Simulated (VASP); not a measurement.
# TaN (P-6m2) in VASP: single point with r2SCAN+rVV10

Aim: the single point of TaN with r2SCAN+rVV10.

All numbers are computed with VASP 6.6.1; they aren't measurements. Logs are shortened: lines on timing, memory, paths and dates and some standing lists are left out, and cuts for length are marked.

## 1. The cell of the first run

The structure is hexagonal, space group P-6m2 (No. 187). The conventional cell has a = 2.930 Å, b = 2.930 Å, c = 2.880 Å, α = 90.00°, β = 90.00°, γ = 120.00°. Within 3.0 Å of Ta (site symmetry -6m2) lie 6 N at 2.22 Å and 8 Ta at 2.88 to 2.93 Å. Within 3.0 Å of N (site symmetry -6m2) lie 6 Ta at 2.22 Å and 8 N at 2.88 to 2.93 Å.

## 2. Single point, r2SCAN+rVV10

File POSCAR:

```
TaN
1.0
    2.9299740631      0.0000000000      0.0000000000
   -1.4649870315      2.5374319711      0.0000000000
    0.0000000000      0.0000000000      2.8799400550
Ta N
1 1
Direct
    0.0000000000      0.0000000000      0.0000000000
    0.3333333333      0.6666666667      0.5000000000
```

File INCAR.step1:

```
PREC = Accurate
ENCUT = 660
ISMEAR = 0
SIGMA = 0.1
LREAL = F
LASPH = T
NELM = 120
NBANDS = 15
GGA = PE
ALGO = Normal
EDIFF = 1E-5
LWAVE = T
LCHARG = F
GGA_COMPAT = F
```

File INCAR.step2:

```
PREC = Accurate
ENCUT = 660
EDIFF = 1E-6
ISMEAR = 0
SIGMA = 0.1
LREAL = F
LASPH = T
NELM = 120
ALGO = Normal
ISIF = 2
LWAVE = F
LCHARG = T
METAGGA = R2SCAN
LMIXTAU = T
LUSE_VDW = T
IVDW_NL = 2
BPARAM = 11.95
CPARAM = 0.0093
LELF = T
LVHAR = T
NBANDS = 15
ISTART = 1
GGA_COMPAT = F
```

File KPOINTS:

```
regular mesh
0
Gamma
  18 18 14
```

Potentials or basis: VASP PAW PBE potentials, release 64 (Ta_pv, N).

The run is started by

```bash
$ cat potpaw_PBE.64/Ta_pv/POTCAR potpaw_PBE.64/N/POTCAR > POTCAR
$ cp INCAR.step1 INCAR
$ mpirun -np 1 vasp_std > vasp.out
$ cp INCAR.step2 INCAR
$ mpirun -np 1 vasp_std > vasp.out
```

OUTCAR:

```text
PREC = Accurate
   ENCUT = 660
   EDIFF = 1E-6
   ISMEAR = 0
   LREAL = F
   LASPH = T
   NELM = 120
   ISIF = 2
   METAGGA = R2SCAN
   IVDW_NL = 2
   BPARAM = 11.95
   ISTART = 1

 ion  position               nearest neighbor table
   1  0.000  0.000  0.000-   2 2.22   2 2.22   2 2.22   2 2.22   2 2.22   2 2.22
   2  0.333  0.667  0.500-   1 2.22   1 2.22   1 2.22   1 2.22   1 2.22   1 2.22

  LATTYP: Found a hexagonal cell.
 ALAT       =     2.9299740631
 C/A-ratio  =     0.9829233956

  Lattice vectors:

 A1 = (   2.9299740631,   0.0000000000,   0.0000000000)
 A2 = (  -1.4649870315,   2.5374319711,   0.0000000000)
 A3 = (   0.0000000000,   0.0000000000,   2.8799400550)

Analysis of symmetry for initial positions (statically):
=====================================================================
 Subroutine PRICEL returns:
 Original cell was already a primitive cell.

 Routine SETGRP: Setting up the symmetry group for a
 hexagonal supercell.

 Subroutine GETGRP returns: Found 12 space group operations
 (whereof 12 operations were pure point group operations)
 out of a pool of 24 trial point group operations.

The static configuration has the point symmetry D_3h.

Analysis of symmetry for dynamics (positions and initial velocities):
=====================================================================
 Subroutine PRICEL returns:
 Original cell was already a primitive cell.

 Routine SETGRP: Setting up the symmetry group for a
 hexagonal supercell.

 Subroutine GETGRP returns: Found 12 space group operations
 (whereof 12 operations were pure point group operations)
 out of a pool of 24 trial point group operations.

The dynamic configuration has the point symmetry D_3h.

 Subroutine INISYM returns: Found 12 space group operations
 (whereof 12 operations are pure point group operations),
 and found     1 'primitive' translations

----------------------------------------------------------------------------------------

                                     Primitive cell

  volume of cell :      21.4112

  direct lattice vectors                    reciprocal lattice vectors
     2.929974063  0.000000000  0.000000000     0.341299950  0.197049618  0.000000000
    -1.464987031  2.537431971  0.000000000     0.000000000  0.394099236  0.000000000
     0.000000000  0.000000000  2.879940055     0.000000000  0.000000000  0.347229450

  length of vectors
     2.929974063  2.929974063  2.879940055     0.394099236  0.394099236  0.347229450

  position of ions in fractional coordinates (direct lattice)
     0.000000000  0.000000000  0.000000000
     0.333333333  0.666666667  0.500000000

  ion indices of the primitive-cell ions
   primitive index   ion index
                 1           1
                 2           2

----------------------------------------------------------------------------------------

 KPOINTS: regular mesh

Automatic generation of k-mesh.
 Grid dimensions read from file:
 generate k-points for:   18   18   14

 Generating k-lattice:

  Cartesian coordinates                     Fractional coordinates (reciprocal lattice)
     0.018961108  0.010947201  0.000000000     0.055555556 -0.000000000  0.000000000
     0.000000000  0.021894402  0.000000000     0.000000000  0.055555556  0.000000000
     0.000000000  0.000000000  0.024802104     0.000000000  0.000000000  0.071428571

  Length of vectors
     0.021894402  0.021894402  0.024802104

  Shift w.r.t. Gamma in fractional coordinates (k-lattice)
     0.000000000  0.000000000  0.000000000

 Subroutine IBZKPT returns following result:
 ===========================================

 Found    296 irreducible k-points:

 Following reciprocal coordinates:
            Coordinates               Weight
  0.000000  0.000000  0.000000      1.000000
  0.055556  0.000000  0.000000      6.000000
  0.111111  0.000000  0.000000      6.000000
  0.166667  0.000000  0.000000      6.000000
  0.222222  0.000000  0.000000      6.000000
  0.277778  0.000000  0.000000      6.000000
[... 16 lines left out ...]
  0.333333  0.111111  0.000000     12.000000
  0.388889  0.111111  0.000000     12.000000
 [... further k-points ...]
   k-points           NKPTS =    296   k-points in BZ     NKDIM =    296   number of bands    NBANDS=     15
   number of dos      NEDOS =    301   number of ions     NIONS =      2
   total plane-waves  NPLWV =  18816
   dimension x,y,z NGX =    28 NGY =   28 NGZ =   24
   dimension x,y,z NGXF=    56 NGYF=   56 NGZF=   48
   ions per type =               1   1
   NGX,Y,Z   is equivalent  to a cutoff of  15.89, 15.89, 13.85 a.u.
   NGXF,Y,Z  is equivalent  to a cutoff of  31.77, 31.77, 27.71 a.u.
 SYSTEM =  unknown system
   PREC   = accura    normal or accurate (medium, high low for compatibility)
   ISTART =      1    job   : 0-new  1-cont  2-samecut
   ICHARG =      0    charge: 1-file 2-atom 10-const
   ISPIN  =      1    spin polarized calculation?
   LNONCOLLINEAR =      F non collinear calculations
   LSORBIT =      F    spin-orbit coupling
   LASPH  =      T    aspherical Exc in radial PAW
   ENCUT  =  660.0 eV  48.51 Ry    6.96 a.u.   6.14  6.14  6.03*2*pi/ulx,y,z
   NELM   =    120;   NELMIN=  2; NELMDL=  0     # of ELM steps
   EDIFF  = 0.1E-05   stopping-criterion for ELM
   LREAL  =      F    real-space projection
   EDIFFG = 0.1E-04   stopping-criterion for IOM
   NSW    =      0    number of steps for IOM
   IBRION =     -1    ionic relax: 0-MD 1-quasi-New 2-CG
   NFREE  =      0    steps in history (QN), initial steepest desc. (CG)
   ISIF   =      2    stress and relaxation
   ISYM   =      2    0-nonsym 1-usesym 2-fastsym
   POTIM  = 0.5000    time-step for ionic-motion
   TEBEG  =    0.0;   TEEND  =   0.0 temperature during run
   PSTRESS=    0.0 pullay stress
   NELECT =      16.0000    total number of electrons
   NUPDOWN=      -1.0000    fix difference up-down
   EMIN   =  10.00;   EMAX   =-10.00  energy-range for DOS
   EFERMI =   0.00;   METHOD = LEGACY
   ISMEAR =     0;   SIGMA  =   0.10  broadening in eV -4-tet -1-fermi 0-gaus
   EFERMI_NEDOS =   21; number of points for ismear=-14 and -15
   IALGO  =     38    algorithm
   IMIX   =      4    mixing-type and parameters
     AMIX     =   0.40;   BMIX     =  1.00
     AMIX_MAG =   1.60;   BMIX_MAG =  1.00
  volume/ion in A,a.u.               =      10.71        72.25
  Fermi-wavevector in a.u.,A,eV,Ry     =   1.485597  2.807371 30.028028  2.206998
  Thomas-Fermi vector in A             =   2.598989
   LORBIT       =      0    0 simple, 1 ext, 2 COOP (PROOUT), +10 PAW based schemes
   METAGGA = R2SCAN    functional components
   LHFCALC =     F    Hartree Fock is set to
   AEXX    =    0.0000 exact exchange contribution
   IVDW_NL    =     2    kernel type
   BPARAM     =11.9500
   IVDW    =     0    specifies the selected vdW correction
   LEPSILON=     F    determine dielectric tensor
   LRPA    =     F    only Hartree local field effects (RPA)
 non-spin polarized calculation
 Gauss-broadening in eV      SIGMA  =   0.10
  energy-cutoff  :      660.00
  volume of cell :       21.41
 maximum number of plane-waves:       846
 NGX is ok and might be reduce to    28

 number of electron      15.9999999 magnetization

 Free energy of the ion-electron system (eV)
  ---------------------------------------------------
  ext. energy  EPLUGINS =         0.00000000
  ---------------------------------------------------
  free energy    TOTEN  =       -60.16738868 eV

  energy without entropy =      -60.16714320  energy(sigma->0) =      -60.16726594

 E-fermi :   8.2770     XC(G=0): -14.4148

 val. band max:        8.2450938629   @ k =   0.0000   0.0000   0.4286
 cond. band min:       8.3062749674   @ k =   0.0556   0.0000   0.5000
 fundamental gap:      0.0611811045
 Fermi energy:         8.2769930436

 k-point     1 :       0.0000    0.0000    0.0000
  band No.  band energies     occupation
      1     -27.8251      2.00000
      2     -27.5548      2.00000
      3     -27.5548      2.00000
      4     -10.5851      2.00000
      5       3.4328      2.00000
      6       3.4328      2.00000
      7       3.8432      2.00000
      8       5.1130      2.00000
      9      10.8135      0.00000
     10      12.0596      0.00000
     11      12.0596      0.00000
     12      12.5500      0.00000
     13      12.5500      0.00000
     14      18.9294      0.00000
     15      22.3291      0.00000

 k-point     2 :       0.0556    0.0000    0.0000
  band No.  band energies     occupation
      1     -27.8206      2.00000
      2     -27.5910      2.00000
      3     -27.5624      2.00000
      4     -10.5190      2.00000
      5       3.2276      2.00000
      6       3.4836      2.00000
      7       3.9379      2.00000
      8       5.0166      2.00000
      9      11.0663      0.00000
     10      11.9170      0.00000
     11      12.0689      0.00000
     12      12.5153      0.00000
     13      12.6423      0.00000
     14      18.9294      0.00000
     15      22.3079      0.00000

 k-point     3 :       0.1111    0.0000    0.0000
  band No.  band energies     occupation
      1     -27.8075      2.00000
      2     -27.6942      2.00000
      3     -27.5843      2.00000
      4     -10.3285      2.00000
      5       2.7234      2.00000
      6       3.6282      2.00000
      7       4.1782      2.00000
      8       4.7537      2.00000
      9      11.4733      0.00000
     10      11.8029      0.00000
     11      12.1061      0.00000
     12      12.4167      0.00000
     13      12.8842      0.00000
     14      18.9295      0.00000
     15      22.2557      0.00000

 k-point     4 :       0.1667    0.0000    0.0000
  band No.  band energies     occupation
      1     -27.8488      2.00000
      2     -27.7873      2.00000
      3     -27.6177      2.00000
      4     -10.0346      2.00000
      5       2.0807      2.00000
      6       3.8442      2.00000
      7       4.3859      2.00000
      8       4.5103      2.00000
      9      11.0389      0.00000
     10      12.1956      0.00000
     11      12.2698      0.00000
     12      12.6639      0.00000
     13      13.1923      0.00000
     14      18.9294      0.00000
     15      22.2252      0.00000
[... 307 lines left out ...]
 k-point    22 :       0.2778    0.1111    0.0000
  band No.  band energies     occupation
      1     -28.3926      2.00000
      2     -27.8084      2.00000
      3     -27.7043      2.00000
      4      -8.7756      2.00000
      5       0.3374      2.00000
      6       3.2038      2.00000
      7       4.0245      2.00000
      8       5.6396      2.00000
      9      10.3169      0.00000
     10      11.1687      0.00000
     11      13.3024      0.00000
     12      14.4676      0.00000
     13      15.6326      0.00000
     14      18.9289      0.00000
     15      22.8168      0.00000

 k-point    23 :       0.3333    0.1111    0.0000
  band No.  band energies     occupation
      1     -28.5120      2.00000
      2     -27.8506      2.00000
      3     -27.6850      2.00000
      4      -8.4662      2.00000
      5       0.0223      2.00000
      6       2.9762      2.00000
      7       3.9009      2.00000
      8       5.7786      2.00000
      9      10.8022      0.00000
     10      10.9468      0.00000
     11      13.3589      0.00000
     12      14.6291      0.00000
     13      16.5111      0.00000
     14      18.9277      0.00000
     15      22.2847      0.00000

 k-point    24 :       0.3889    0.1111    0.0000
  band No.  band energies     occupation
      1     -28.5888      2.00000
      2     -27.8781      2.00000
      3     -27.6724      2.00000
      4      -8.2585      2.00000
      5      -0.1712      2.00000
      6       2.8341      2.00000
      7       3.7798      2.00000
      8       5.8359      2.00000
      9      10.8049      0.00000
     10      11.4903      0.00000
     11      13.0803      0.00000
     12      14.7145      0.00000
     13      17.3994      0.00000
     14      18.9246      0.00000
     15      21.2751      0.00000

 [... further k-points ...]

------------------------ aborting loop because EDIFF is reached ----------------------------------------

  FORCE on cell =-STRESS in cart. coord.  units (eV):
  Direction    XX          YY          ZZ          XY          YZ          ZX
  --------------------------------------------------------------------------------------
  -------------------------------------------------------------------------------------
  Total        0.2982206      0.2982206      0.3287183      0.0000000      0.0000000      0.0000000
  in kB       22.3154978     22.3154978     24.5976036      0.0000000      0.0000000      0.0000000
  external PRESSURE =      23.0761997 kB  Pullay stress =       0.0000000 kB

 VOLUME and BASIS-vectors are now :
 -----------------------------------------------------------------------------
  energy-cutoff  :      660.00
  volume of cell :       21.41
      direct lattice vectors                 reciprocal lattice vectors
     2.929974063  0.000000000  0.000000000     0.341299950  0.197049618  0.000000000
    -1.464987031  2.537431971  0.000000000     0.000000000  0.394099236  0.000000000
     0.000000000  0.000000000  2.879940055     0.000000000  0.000000000  0.347229450

 POSITION                                       TOTAL-FORCE (eV/Angst)
 -----------------------------------------------------------------------------------
      0.00000      0.00000      0.00000        -0.000000     -0.000000      0.000000
     -0.00000      1.69162      1.43997         0.000000      0.000000      0.000000
 -----------------------------------------------------------------------------------
    total drift:                                0.000000     -0.000000     -0.000000

  FREE ENERGIE OF THE ION-ELECTRON SYSTEM (eV)
  ---------------------------------------------------
  free  energy   TOTEN  =       -60.1673886821 eV

  energy  without entropy=      -60.1671431974  energy(sigma->0) =      -60.16726594
```

Wall time 3.9 min (1 thread of Intel Xeon 8481C, shared host); peak memory 0.36 GiB.

Results:

```
Free energy            : -60.1674 eV
Pressure               : 2.3 GPa
Band gap on the k mesh : zero (bands 8 and 9 overlap by 0.26 eV)
```

Caveat: the PAW data sets were made with another functional, which shifts forces and pressure a little; spin-orbit coupling is left out, which moves the levels of the heavy elements.

The gap in the log of VASP goes by the Fermi energy; the results here count the filled bands.